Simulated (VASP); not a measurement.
# GaSb (Imm2) in VASP: single point with PBE

Aim: the single point of GaSb with PBE.

All numbers are computed with VASP 6.6.1; they aren't measurements. Logs are shortened: lines on timing, memory, paths and dates and some standing lists are left out, and cuts for length are marked.

## Step 1: The cell of the first run

It takes space group Imm2 (No. 44, orthorhombic). The conventional cell has a = 4.394 Å, b = 4.394 Å, c = 6.214 Å, α = 90.00°, β = 90.00°, γ = 90.00°. Ga (site symmetry mm2) has 4 Sb at 2.61 to 2.78 Å within 3.4 Å. Within 3.4 Å of Sb (site symmetry mm2) lie 4 Ga at 2.61 to 2.78 Å.

## Step 2: Single point, PBE (all Sb atoms moved +0.150 Å, as atom 2 along Cartesian [1 0 0])

Input file INCAR:

```
ALGO     = Normal         # electronic algorithm
EDIFF    = 1E-6           # SCF threshold, eV
ENCUT    = 500            # plane-wave cutoff, eV
GGA      = PE             # functional
GGA_COMPAT= False        
ISIF     = 2              # what is computed and relaxed
ISMEAR   = 0              # smearing method
LASPH    = True           # aspherical terms in the spheres
LCHARG   = False          # write CHGCAR
LREAL    = False          # projectors in reciprocal space
LWAVE    = False          # write WAVECAR
NBANDS   = 16             # bands
NELM     = 120            # most SCF steps
PREC     = Accurate       # precision mode
SIGMA    = 0.15           # smearing width, eV
```

Input file KPOINTS:

```
k-points
0
Gamma
  16 16 16
```

Input file POSCAR:

```
GaSb
1.0
    0.0000000000      3.1069206316      3.1069206316
    3.1069206316      0.0000000000      3.1069206316
    3.1069206316      3.1069206316      0.0000000000
Ga Sb
1 1
Direct
    0.0000000000      0.0000000000      0.0000000000
    0.7258603425      0.7741396575      0.7741396575
```

Potentials or basis: VASP PAW PBE potentials, release 64 (Ga_d, Sb).

On the command line:

```console
$ cat potpaw_PBE.64/Ga_d/POTCAR potpaw_PBE.64/Sb/POTCAR > POTCAR
$ mpirun -np 1 vasp_std > vasp.out
```

OUTCAR:

```text
EDIFF = 1E-6
   ENCUT = 500
   GGA = PE
   ISIF = 2
   ISMEAR = 0
   LASPH = True
   LREAL = False
   NELM = 120
   PREC = Accurate

 ion  position               nearest neighbor table
   1  0.000  0.000  0.000-   2 2.61   2 2.61   2 2.78   2 2.78
   2  0.726  0.774  0.774-   1 2.61   1 2.61   1 2.78   1 2.78

  LATTYP: Found a face centered cubic cell.
 ALAT       =     6.2138412632

  Lattice vectors:

 A1 = (   0.0000000000,   3.1069206316,   3.1069206316)
 A2 = (   3.1069206316,   0.0000000000,   3.1069206316)
 A3 = (   3.1069206316,   3.1069206316,   0.0000000000)

Analysis of symmetry for initial positions (statically):
=====================================================================
 Subroutine PRICEL returns:
 Original cell was already a primitive cell.

 Routine SETGRP: Setting up the symmetry group for a
 face centered cubic supercell.

 Subroutine GETGRP returns: Found  4 space group operations
 (whereof  4 operations were pure point group operations)
 out of a pool of 48 trial point group operations.

The static configuration has the point symmetry C_2v.

Analysis of symmetry for dynamics (positions and initial velocities):
=====================================================================
 Subroutine PRICEL returns:
 Original cell was already a primitive cell.

 Routine SETGRP: Setting up the symmetry group for a
 face centered cubic supercell.

 Subroutine GETGRP returns: Found  4 space group operations
 (whereof  4 operations were pure point group operations)
 out of a pool of 48 trial point group operations.

The dynamic configuration has the point symmetry C_2v.

 Subroutine INISYM returns: Found  4 space group operations
 (whereof  4 operations are pure point group operations),
 and found     1 'primitive' translations

----------------------------------------------------------------------------------------

                                     Primitive cell

  volume of cell :      59.9819

  direct lattice vectors                    reciprocal lattice vectors
     0.000000000  3.106920632  3.106920632    -0.160931050  0.160931050  0.160931050
     3.106920632  0.000000000  3.106920632     0.160931050 -0.160931050  0.160931050
     3.106920632  3.106920632  0.000000000     0.160931050  0.160931050 -0.160931050

  length of vectors
     4.393849294  4.393849294  4.393849294     0.278740755  0.278740755  0.278740755

  position of ions in fractional coordinates (direct lattice)
     0.000000000  0.000000000  0.000000000
     0.725860342  0.774139658  0.774139658

  ion indices of the primitive-cell ions
   primitive index   ion index
                 1           1
                 2           2

----------------------------------------------------------------------------------------

 KPOINTS: k-points

Automatic generation of k-mesh.
 Grid dimensions read from file:
 generate k-points for:   16   16   16

 Generating k-lattice:

  Cartesian coordinates                     Fractional coordinates (reciprocal lattice)
    -0.010058191  0.010058191  0.010058191     0.062500000  0.000000000  0.000000000
     0.010058191 -0.010058191  0.010058191     0.000000000  0.062500000  0.000000000
     0.010058191  0.010058191 -0.010058191     0.000000000  0.000000000  0.062500000

  Length of vectors
     0.017421297  0.017421297  0.017421297

  Shift w.r.t. Gamma in fractional coordinates (k-lattice)
     0.000000000  0.000000000  0.000000000

 Subroutine IBZKPT returns following result:
 ===========================================

 Found    621 irreducible k-points:

 Following reciprocal coordinates:
            Coordinates               Weight
  0.000000  0.000000  0.000000      1.000000
  0.062500  0.000000  0.000000      4.000000
  0.000000  0.062500  0.000000      4.000000
  0.125000  0.000000  0.000000      4.000000
  0.000000  0.125000  0.000000      4.000000
  0.187500  0.000000  0.000000      4.000000
[... 16 lines left out ...]
  0.062500 -0.062500 -0.062500      4.000000
  0.187500  0.062500  0.000000      8.000000
 [... further k-points ...]
   k-points           NKPTS =    621   k-points in BZ     NKDIM =    621   number of bands    NBANDS=     16
   number of dos      NEDOS =    301   number of ions     NIONS =      2
   total plane-waves  NPLWV =  32768
   dimension x,y,z NGX =    32 NGY =   32 NGZ =   32
   dimension x,y,z NGXF=    64 NGYF=   64 NGZF=   64
   ions per type =               1   1
   NGX,Y,Z   is equivalent  to a cutoff of  12.11, 12.11, 12.11 a.u.
   NGXF,Y,Z  is equivalent  to a cutoff of  24.22, 24.22, 24.22 a.u.
 SYSTEM =  unknown system
   PREC   = accura    normal or accurate (medium, high low for compatibility)
   ISTART =      0    job   : 0-new  1-cont  2-samecut
   ICHARG =      2    charge: 1-file 2-atom 10-const
   ISPIN  =      1    spin polarized calculation?
   LNONCOLLINEAR =      F non collinear calculations
   LSORBIT =      F    spin-orbit coupling
   LASPH  =      T    aspherical Exc in radial PAW
   ENCUT  =  500.0 eV  36.75 Ry    6.06 a.u.   8.01  8.01  8.01*2*pi/ulx,y,z
   NELM   =    120;   NELMIN=  2; NELMDL= -5     # of ELM steps
   EDIFF  = 0.1E-05   stopping-criterion for ELM
   LREAL  =      F    real-space projection
   EDIFFG = 0.1E-04   stopping-criterion for IOM
   NSW    =      0    number of steps for IOM
   IBRION =     -1    ionic relax: 0-MD 1-quasi-New 2-CG
   NFREE  =      0    steps in history (QN), initial steepest desc. (CG)
   ISIF   =      2    stress and relaxation
   ISYM   =      2    0-nonsym 1-usesym 2-fastsym
   POTIM  = 0.5000    time-step for ionic-motion
   TEBEG  =    0.0;   TEEND  =   0.0 temperature during run
   PSTRESS=    0.0 pullay stress
   NELECT =      18.0000    total number of electrons
   NUPDOWN=      -1.0000    fix difference up-down
   EMIN   =  10.00;   EMAX   =-10.00  energy-range for DOS
   EFERMI =   0.00;   METHOD = LEGACY
   ISMEAR =     0;   SIGMA  =   0.15  broadening in eV -4-tet -1-fermi 0-gaus
   EFERMI_NEDOS =   21; number of points for ismear=-14 and -15
   IALGO  =     38    algorithm
   IMIX   =      4    mixing-type and parameters
     AMIX     =   0.40;   BMIX     =  1.00
     AMIX_MAG =   1.60;   BMIX_MAG =  1.00
  volume/ion in A,a.u.               =      29.99       202.39
  Fermi-wavevector in a.u.,A,eV,Ry     =   1.096038  2.071211 16.344661  1.201299
  Thomas-Fermi vector in A             =   2.232372
   LORBIT       =      0    0 simple, 1 ext, 2 COOP (PROOUT), +10 PAW based schemes
   GGA     = PE    functional components
   LHFCALC =     F    Hartree Fock is set to
   AEXX    =    0.0000 exact exchange contribution
   IVDW    =     0    specifies the selected vdW correction
   LEPSILON=     F    determine dielectric tensor
   LRPA    =     F    only Hartree local field effects (RPA)
 non-spin polarized calculation
 Gauss-broadening in eV      SIGMA  =   0.15
  energy-cutoff  :      500.00
  volume of cell :       59.98
 maximum number of plane-waves:      1544
   NGX = 17   NGY = 17   NGZ = 17

 number of electron      18.0000014 magnetization

 Free energy of the ion-electron system (eV)
  ---------------------------------------------------
  ext. energy  EPLUGINS =         0.00000000
  ---------------------------------------------------
  free energy    TOTEN  =        -7.29294188 eV

  energy without entropy =       -7.29233434  energy(sigma->0) =       -7.29263811

 E-fermi :   4.6421     XC(G=0):  -8.8900

 val. band max:        4.6238837359   @ k =   0.0000   0.3750   0.0000
 cond. band min:       4.7122773621   @ k =   0.0625   0.0000   0.0000
 fundamental gap:      0.0883936262
 Fermi energy:         4.6421457413

 k-point     1 :       0.0000    0.0000    0.0000
  band No.  band energies     occupation
      1     -10.5855      2.00000
      2     -10.5823      2.00000
      3     -10.5670      2.00000
      4     -10.5331      2.00000
      5     -10.5324      2.00000
      6      -6.7723      2.00000
[... 8 lines left out ...]
     15      12.9001      0.00000
     16      12.9255      0.00000

 k-point     2 :       0.0625    0.0000    0.0000
  band No.  band energies     occupation
      1     -10.5868      2.00000
      2     -10.5812      2.00000
      3     -10.5666      2.00000
      4     -10.5332      2.00000
      5     -10.5324      2.00000
      6      -6.7334      2.00000
[... 8 lines left out ...]
     15      12.5207      0.00000
     16      12.5928      0.00000

 k-point     3 :       0.0000    0.0625    0.0000
  band No.  band energies     occupation
      1     -10.5851      2.00000
      2     -10.5827      2.00000
      3     -10.5672      2.00000
      4     -10.5332      2.00000
      5     -10.5324      2.00000
      6      -6.7358      2.00000
[... 8 lines left out ...]
     15      12.6074      0.00000
     16      12.6164      0.00000

 k-point     4 :       0.1250    0.0000    0.0000
  band No.  band energies     occupation
      1     -10.5894      2.00000
      2     -10.5791      2.00000
      3     -10.5656      2.00000
      4     -10.5334      2.00000
      5     -10.5326      2.00000
      6      -6.6175      2.00000
[... 8 lines left out ...]
     15      12.0916      0.00000
     16      12.1452      0.00000

 k-point     5 :       0.0000    0.1250    0.0000
  band No.  band energies     occupation
      1     -10.5842      2.00000
      2     -10.5840      2.00000
      3     -10.5674      2.00000
      4     -10.5332      2.00000
      5     -10.5325      2.00000
      6      -6.6275      2.00000
[... 8 lines left out ...]
     15      12.2107      0.00000
     16      12.2377      0.00000

 k-point     6 :       0.1875    0.0000    0.0000
  band No.  band energies     occupation
      1     -10.5927      2.00000
      2     -10.5764      2.00000
      3     -10.5640      2.00000
      4     -10.5337      2.00000
      5     -10.5328      2.00000
      6      -6.4284      2.00000
[... 8 lines left out ...]
     15      11.8681      0.00000
     16      11.8871      0.00000
[... 267 lines left out ...]
 k-point    21 :       0.0000    0.1250    0.0625
  band No.  band energies     occupation
      1     -10.5858      2.00000
      2     -10.5837      2.00000
      3     -10.5657      2.00000
      4     -10.5337      2.00000
      5     -10.5321      2.00000
      6      -6.6360      2.00000
[... 8 lines left out ...]
     15      11.7184      0.00000
     16      12.7524      0.00000

 k-point    22 :       0.0625    0.0000    0.1250
  band No.  band energies     occupation
      1     -10.5867      2.00000
      2     -10.5809      2.00000
      3     -10.5676      2.00000
      4     -10.5333      2.00000
      5     -10.5325      2.00000
      6      -6.6380      2.00000
[... 8 lines left out ...]
     15      11.7111      0.00000
     16      12.7876      0.00000

 k-point    23 :       0.0625   -0.0625   -0.0625
  band No.  band energies     occupation
      1     -10.5874      2.00000
      2     -10.5821      2.00000
      3     -10.5652      2.00000
      4     -10.5337      2.00000
      5     -10.5322      2.00000
      6      -6.6334      2.00000
[... 8 lines left out ...]
     15      11.7219      0.00000
     16      12.6723      0.00000

 k-point    24 :       0.1875    0.0625    0.0000
  band No.  band energies     occupation
      1     -10.5925      2.00000
      2     -10.5758      2.00000
      3     -10.5648      2.00000
      4     -10.5338      2.00000
      5     -10.5327      2.00000
      6      -6.4649      2.00000
[... 8 lines left out ...]
     15      11.5542      0.00000
     16      12.3665      0.00000

 [... further k-points ...]

------------------------ aborting loop because EDIFF is reached ----------------------------------------

  FORCE on cell =-STRESS in cart. coord.  units (eV):
  Direction    XX          YY          ZZ          XY          YZ          ZX
  --------------------------------------------------------------------------------------
  -------------------------------------------------------------------------------------
  Total        0.0679390      0.2419662      0.2419662      0.0000000      0.9445586      0.0000000
  in kB        1.8147174      6.4631597      6.4631597      0.0000000     25.2301037      0.0000000
  external PRESSURE =       4.9136789 kB  Pullay stress =       0.0000000 kB

 VOLUME and BASIS-vectors are now :
 -----------------------------------------------------------------------------
  energy-cutoff  :      500.00
  volume of cell :       59.98
      direct lattice vectors                 reciprocal lattice vectors
     0.000000000  3.106920632  3.106920632    -0.160931050  0.160931050  0.160931050
     3.106920632  0.000000000  3.106920632     0.160931050 -0.160931050  0.160931050
     3.106920632  3.106920632  0.000000000     0.160931050  0.160931050 -0.160931050

 POSITION                                       TOTAL-FORCE (eV/Angst)
 -----------------------------------------------------------------------------------
      0.00000      0.00000      0.00000         1.065083     -0.000000     -0.000000
      4.81038      4.66038      4.66038        -1.065083      0.000000      0.000000
 -----------------------------------------------------------------------------------
    total drift:                                0.000276     -0.000002     -0.000002

  FREE ENERGIE OF THE ION-ELECTRON SYSTEM (eV)
  ---------------------------------------------------
  free  energy   TOTEN  =        -7.2929418807 eV

  energy  without entropy=       -7.2923343361  energy(sigma->0) =       -7.29263811
```

It took 7.2 min on 1 thread of Oxide Virtual Turin-like, shared host; peak memory 0.63 GiB.

What came out:

```
Free energy            : -7.2929 eV
Pressure               : 0.5 GPa
Largest force          : 1.065 eV/Å
Band gap on the k mesh : zero (bands 9 and 10 overlap by 0.21 eV)
```

Forces on the atoms (eV/Å):
```
Ga   1.065  0.000  0.000
Sb  -1.065  0.000  0.000
```

Stress tensor (GPa, compression positive):
```
0.18 0.00 0.00
0.00 0.65 2.52
0.00 2.52 0.65
```

Caveat: the cell differs from its parent crystal (all Sb atoms moved +0.150 Å, as atom 2 along Cartesian [1 0 0]); semilocal functionals underestimate gaps, and a narrow one can read as zero; spin-orbit coupling is left out, which moves the levels of the heavy elements; forces of over 1 eV/Å act on the atoms, so gaps and moduli don't describe the material at rest.

The gap in the log of VASP goes by the Fermi energy; the results here count the filled bands.